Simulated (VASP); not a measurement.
# Cr (Fm-3m) in VASP: further runs, part 2 of 2

VASP 6.6.1. Earlier steps stand in the parts before.

### 4 Single point, BLYP (11.79 Å³/atom)

This run uses another cell than the first one, of 11.79 Å³/atom.

The input, INCAR:

```
SYSTEM = Cr
AGGAC = 1.0
AGGAX = 1.0
ALDAC = 0.0
ALDAX = 1.0
ALGO = Normal
EDIFF = 1E-6
ENCUT = 500
GGA = B5
GGA_COMPAT = .False.
ISIF = 2
ISMEAR = -1
LASPH = .True.
LCHARG = .False.
LREAL = .False.
LWAVE = .False.
NBANDS = 12
NELM = 120
PREC = Accurate
SIGMA = 0.1
```

The input, KPOINTS:

```
k-points
0
Gamma
  17 17 17
  0 0 0
```

The input, POSCAR:

```
Cr
1.0
    0.0000000000      1.8066765382      1.8066765382
    1.8066765382      0.0000000000      1.8066765382
    1.8066765382      1.8066765382      0.0000000000
Cr
1
Direct
    0.0000000000      0.0000000000      0.0000000000
```

Potentials or basis: VASP PAW PBE potentials, release 64 (Cr_pv).

Launch:

```
> cat potpaw_PBE.64/Cr_pv/POTCAR > POTCAR
> mpirun -np 1 vasp_std > vasp.out
```

OUTCAR:

```text
SYSTEM = Cr
   EDIFF = 1E-6
   ENCUT = 500
   GGA = B5
   ISIF = 2
   ISMEAR = -1
   LASPH = .True.
   LREAL = .False.
   NELM = 120
   PREC = Accurate

 ion  position               nearest neighbor table
   1  0.000  0.000  0.000-

  LATTYP: Found a face centered cubic cell.
 ALAT       =     3.6133530764

  Lattice vectors:

 A1 = (   0.0000000000,   1.8066765382,   1.8066765382)
 A2 = (   1.8066765382,   0.0000000000,   1.8066765382)
[... 538 lines left out ...]
     12      32.5869      0.00000

 [... further k-points ...]

------------------------ aborting loop because EDIFF is reached ----------------------------------------

  FORCE on cell =-STRESS in cart. coord.  units (eV):
  Direction    XX          YY          ZZ          XY          YZ          ZX
  --------------------------------------------------------------------------------------
  -------------------------------------------------------------------------------------
  Total        0.6873003      0.6873003      0.6873003     -0.0000000      0.0000000     -0.0000000
  in kB       93.3653943     93.3653943     93.3653943     -0.0000000      0.0000000     -0.0000000
  external PRESSURE =      93.3653943 kB  Pullay stress =       0.0000000 kB

 VOLUME and BASIS-vectors are now :
 -----------------------------------------------------------------------------
  energy-cutoff  :      500.00
  volume of cell :       11.79
      direct lattice vectors                 reciprocal lattice vectors
     0.000000000  1.806676538  1.806676538    -0.276751255  0.276751255  0.276751255
     1.806676538  0.000000000  1.806676538     0.276751255 -0.276751255  0.276751255
     1.806676538  1.806676538  0.000000000     0.276751255  0.276751255 -0.276751255

 POSITION                                       TOTAL-FORCE (eV/Angst)
 -----------------------------------------------------------------------------------
      0.00000      0.00000      0.00000         0.000000      0.000000      0.000000
 -----------------------------------------------------------------------------------
    total drift:                                0.000000     -0.000000      0.000000

  FREE ENERGIE OF THE ION-ELECTRON SYSTEM (eV)
  ---------------------------------------------------
  free  energy   TOTEN  =        -7.9722024343 eV

  energy  without entropy=       -7.9147971766  energy(sigma->0) =       -7.94349981
```

OSZICAR:

```text
N       E                     dE             d eps       ncg     rms          rms(c)
DAV:   1     0.800710562803E+02    0.80071E+02   -0.68648E+03  3992   0.116E+03
DAV:   2    -0.808039902588E+01   -0.88151E+02   -0.85030E+02  4024   0.295E+02
DAV:   3    -0.929422047364E+01   -0.12138E+01   -0.12044E+01  4500   0.412E+01
DAV:   4    -0.930061030382E+01   -0.63898E-02   -0.63896E-02  4304   0.299E+00
DAV:   5    -0.930068783449E+01   -0.77531E-04   -0.77530E-04  4440   0.302E-01    0.114E+01
DAV:   6    -0.800005993307E+01    0.13006E+01   -0.34688E+00  4188   0.325E+01    0.162E+00
DAV:   7    -0.798023833787E+01    0.19822E-01   -0.76432E-02  4036   0.424E+00    0.816E-01
DAV:   8    -0.797229035236E+01    0.79480E-02   -0.40145E-03  4328   0.964E-01    0.124E-01
DAV:   9    -0.797220804262E+01    0.82310E-04   -0.45876E-04  4060   0.334E-01    0.231E-02
DAV:  10    -0.797220332716E+01    0.47155E-05   -0.18355E-05  4212   0.469E-02    0.280E-03
DAV:  11    -0.797220243429E+01    0.89287E-06   -0.12791E-07  2704   0.482E-03
   1 F= -.79722024E+01 E0= -.79434998E+01  d E =-.574053E-01
```

Run time: 28 s. Hardware: 1 thread of Intel Xeon 8259CL, shared host; peak memory 0.14 GiB.

Results:

- Free energy: -7.9722 eV
- Pressure: 9.3 GPa
- Band gap on the k mesh: zero (bands 6 and 7 overlap by 2.98 eV)

Caveat: the cell stands under pressure; an empty level that is flat over the whole mesh can mark a ghost state of the potentials, or a narrow d or f band; the PAW data sets were made with another functional, which shifts forces and pressure a little; the run has no spin polarisation. Spin polarisation is off, so any magnetic state and its effect on volume and gap are missing.

### 5 Single point, BLYP (12.29 Å³/atom)

The input, INCAR:

```
AGGAC    = 1.0          
AGGAX    = 1.0          
ALDAC    = 0.0          
ALDAX    = 1.0          
ALGO     = Normal         # electronic algorithm
EDIFF    = 1E-6           # SCF threshold, eV
ENCUT    = 500            # plane-wave cutoff, eV
GGA      = B5             # functional
GGA_COMPAT= F            
ISIF     = 2              # what is computed and relaxed
ISMEAR   = -1             # smearing method
LASPH    = T              # aspherical terms in the spheres
LCHARG   = F              # write CHGCAR
LREAL    = F              # projectors in reciprocal space
LWAVE    = F              # write WAVECAR
NBANDS   = 12             # bands
NELM     = 120            # most SCF steps
PREC     = Accurate       # precision mode
SIGMA    = 0.1            # smearing width, eV
```

The input, KPOINTS:

```
k-points
0
Gamma
  17 17 17
```

The input, POSCAR:

```
Cr
1.0
    0.0000000000      1.8314286076      1.8314286076
    1.8314286076      0.0000000000      1.8314286076
    1.8314286076      1.8314286076      0.0000000000
Cr
1
Direct
    0.0000000000      0.0000000000      0.0000000000
```

Launch:

```
> cat potpaw_PBE.64/Cr_pv/POTCAR > POTCAR
> mpirun -np 1 vasp_std > vasp.out
```

Wall time 34 s (1 thread of Intel Xeon 8259CL, shared host); peak memory 0.14 GiB.

The run converged. Its results:

| Item | Value |
| --- | --- |
| Free energy | -7.9861 eV |
| Pressure | -0.3 GPa |
| Band gap on the k mesh | zero (bands 6 and 7 overlap by 2.81 eV) |

Levels at points of the mesh, in eV from the Fermi level:
```tsv
k point	band 4	band 5	band 6	band 7	band 8	band 9
(0.00, 0.00, 0.00)	-7.20	-0.45	-0.45	-0.45	1.25	1.25
```

Caveat: an empty level that is flat over the whole mesh can mark a ghost state of the potentials, or a narrow d or f band; the PAW data sets were made with another functional, which shifts forces and pressure a little; the run has no spin polarisation. Spin polarisation is off, so any magnetic state and its effect on volume and gap are missing.

### 6 Single point, BLYP (12.78 Å³/atom)

This run uses another cell than the first one, of 12.78 Å³/atom.

The input, INCAR:

```
SYSTEM = Cr
AGGAC = 1.0 ; AGGAX = 1.0
ALDAC = 0.0 ; ALDAX = 1.0
ALGO = Normal ; EDIFF = 1E-6
ENCUT = 500 ; GGA = B5
GGA_COMPAT = .False. ; ISIF = 2
ISMEAR = -1 ; LASPH = .True.
LCHARG = .True. ; LELF = .True.
LREAL = .False. ; LVHAR = .True.
LWAVE = .False. ; NBANDS = 12
NELM = 120 ; PREC = Accurate
SIGMA = 0.1
```

The input, KPOINTS:

```
k-points
0
Gamma
  17 17 17
  0 0 0
```

The input, POSCAR:

```
Cr
1.0
    0.0000000000      1.8555291162      1.8555291162
    1.8555291162      0.0000000000      1.8555291162
    1.8555291162      1.8555291162      0.0000000000
Cr
1
Direct
    0.0000000000      0.0000000000      0.0000000000
```

Potentials or basis: VASP PAW PBE potentials, release 64 (Cr_pv).

Launch:

```
> cat potpaw_PBE.64/Cr_pv/POTCAR > POTCAR
> mpirun -np 1 vasp_std > vasp.out
```

OUTCAR:

```text
SYSTEM = Cr
   EDIFF = 1E-6
   ENCUT = 500
   GGA = B5
   ISIF = 2
   ISMEAR = -1
   LASPH = .True.
   LREAL = .False.
   NELM = 120
   PREC = Accurate

 ion  position               nearest neighbor table
   1  0.000  0.000  0.000-

  LATTYP: Found a face centered cubic cell.
 ALAT       =     3.7110582324

  Lattice vectors:

 A1 = (   0.0000000000,   1.8555291162,   1.8555291162)
 A2 = (   1.8555291162,   0.0000000000,   1.8555291162)
 A3 = (   1.8555291162,   1.8555291162,   0.0000000000)

Analysis of symmetry for initial positions (statically):
=====================================================================
 Subroutine PRICEL returns:
 Original cell was already a primitive cell.

 Routine SETGRP: Setting up the symmetry group for a
 face centered cubic supercell.

 Subroutine GETGRP returns: Found 48 space group operations
 (whereof 48 operations were pure point group operations)
 out of a pool of 48 trial point group operations.

The static configuration has the point symmetry O_h .

Analysis of symmetry for dynamics (positions and initial velocities):
=====================================================================
 Subroutine PRICEL returns:
 Original cell was already a primitive cell.

 Routine SETGRP: Setting up the symmetry group for a
 face centered cubic supercell.

 Subroutine GETGRP returns: Found 48 space group operations
 (whereof 48 operations were pure point group operations)
 out of a pool of 48 trial point group operations.

The dynamic configuration has the point symmetry O_h .

 Subroutine INISYM returns: Found 48 space group operations
 (whereof 48 operations are pure point group operations),
 and found     1 'primitive' translations

----------------------------------------------------------------------------------------

                                     Primitive cell

[... 112 lines left out ...]
   LORBIT       =      0    0 simple, 1 ext, 2 COOP (PROOUT), +10 PAW based schemes
   GGA     = B5    functional components
   LHFCALC =     F    Hartree Fock is set to
   AEXX    =    0.0000 exact exchange contribution
   IVDW    =     0    specifies the selected vdW correction
   LEPSILON=     F    determine dielectric tensor
   LRPA    =     F    only Hartree local field effects (RPA)
 non-spin polarized calculation
  energy-cutoff  :      500.00
  volume of cell :       12.78
 maximum number of plane-waves:       334
   NGX =  9   NGY =  9   NGZ =  9

 number of electron      11.9999989 magnetization

 Free energy of the ion-electron system (eV)
  ---------------------------------------------------
  ext. energy  EPLUGINS =         0.00000000
  ---------------------------------------------------
  free energy    TOTEN  =        -7.97351185 eV

  energy without entropy =       -7.91011310  energy(sigma->0) =       -7.94181247

 E-fermi :   9.8573     XC(G=0): -12.5176

 val. band max:        9.8566164065   @ k =   0.1765   0.1176   0.0000
 cond. band min:       9.8666129054   @ k =  -0.4706   0.1765   0.0588
 fundamental gap:      0.0099964989
 Fermi energy:         9.8573104481

 k-point     1 :       0.0000    0.0000    0.0000
  band No.  band energies     occupation
      1     -32.4873      2.00000
      2     -32.4873      2.00000
      3     -32.4873      2.00000
      4       2.7904      2.00000
      5       9.4292      1.97273
      6       9.4292      1.97273
      7       9.4292      1.97272
      8      11.0382      0.00001
      9      11.0382      0.00001
     10      16.9826      0.00000
     11      29.3735      0.00000
     12      34.5299      0.00000
[... 331 lines left out ...]
 k-point    24 :      -0.1176    0.0588    0.0000
  band No.  band energies     occupation
      1     -32.6178      2.00000
      2     -32.5207      2.00000
      3     -32.4984      2.00000
      4       3.5994      2.00000
      5       9.0873      1.99910
      6       9.6610      1.75375
      7       9.6658      1.74329
      8      10.8031      0.00016
      9      11.0885      0.00001
     10      16.9827      0.00000
     11      28.9057      0.00000
     12      30.6629      0.00000

 [... further k-points ...]

------------------------ aborting loop because EDIFF is reached ----------------------------------------

  FORCE on cell =-STRESS in cart. coord.  units (eV):
  Direction    XX          YY          ZZ          XY          YZ          ZX
  --------------------------------------------------------------------------------------
  -------------------------------------------------------------------------------------
  Total       -0.6360915     -0.6360915     -0.6360915      0.0000000     -0.0000000      0.0000000
  in kB      -79.7621496    -79.7621496    -79.7621496      0.0000000     -0.0000000      0.0000000
  external PRESSURE =     -79.7621496 kB  Pullay stress =       0.0000000 kB

 VOLUME and BASIS-vectors are now :
 -----------------------------------------------------------------------------
  energy-cutoff  :      500.00
  volume of cell :       12.78
      direct lattice vectors                 reciprocal lattice vectors
     0.000000000  1.855529116  1.855529116    -0.269464917  0.269464917  0.269464917
     1.855529116  0.000000000  1.855529116     0.269464917 -0.269464917  0.269464917
     1.855529116  1.855529116  0.000000000     0.269464917  0.269464917 -0.269464917

 POSITION                                       TOTAL-FORCE (eV/Angst)
 -----------------------------------------------------------------------------------
      0.00000      0.00000      0.00000         0.000000      0.000000      0.000000
 -----------------------------------------------------------------------------------
    total drift:                                0.000000     -0.000000      0.000000

  FREE ENERGIE OF THE ION-ELECTRON SYSTEM (eV)
  ---------------------------------------------------
  free  energy   TOTEN  =        -7.9735118475 eV

  energy  without entropy=       -7.9101130995  energy(sigma->0) =       -7.94181247
```

Run time: 45 s. Hardware: 1 thread of Intel Xeon 8259CL, shared host; peak memory 0.14 GiB.

What came out:

```yaml
Free_energy: -7.9735 eV
Pressure: -8.0 GPa
Band_gap_on_the_k_mesh: zero (bands 6 and 7 overlap by 2.66 eV)
```

Caveat: the cell stands under tension; an empty level that is flat over the whole mesh can mark a ghost state of the potentials, or a narrow d or f band; the PAW data sets were made with another functional, which shifts forces and pressure a little; the run has no spin polarisation. Spin polarisation is off, so any magnetic state and its effect on volume and gap are missing.

### 7 The runs side by side

| cell | k mesh | gap on the mesh (eV) | pressure (GPa) |
| --- | --- | --- | --- |
| a = 2.590 Å, angles 60.0°, 1 atom | 15 × 15 × 15 | none | -0.2 |
| a = 2.482 Å, angles 60.0°, 1 atom | 17 × 17 × 17 | none | 35.7 |
| a = 2.555 Å, angles 60.0°, 1 atom | 17 × 17 × 17 | none | 9.3 |
| a = 2.590 Å, angles 60.0°, 1 atom | 17 × 17 × 17 | none | -0.3 |
| a = 2.624 Å, angles 60.0°, 1 atom | 17 × 17 × 17 | none | -8.0 |

Alike in all rows: task single point; level BLYP; potentials or basis VASP PAW PBE potentials, release 64 (Cr_pv); no spin polarisation; cutoff (eV) 500; smearing fermi-dirac 0.1 eV.

Caveats: an empty level that is flat over the whole mesh can mark a ghost state of the potentials, or a narrow d or f band; the PAW data sets were made with another functional, which shifts forces and pressure a little; the run has no spin polarisation; the cell stands under pressure (at least some runs); the cell stands under tension (at least some runs).

Total energies depend on the potentials used, so only differences within one code and one set of settings carry meaning.
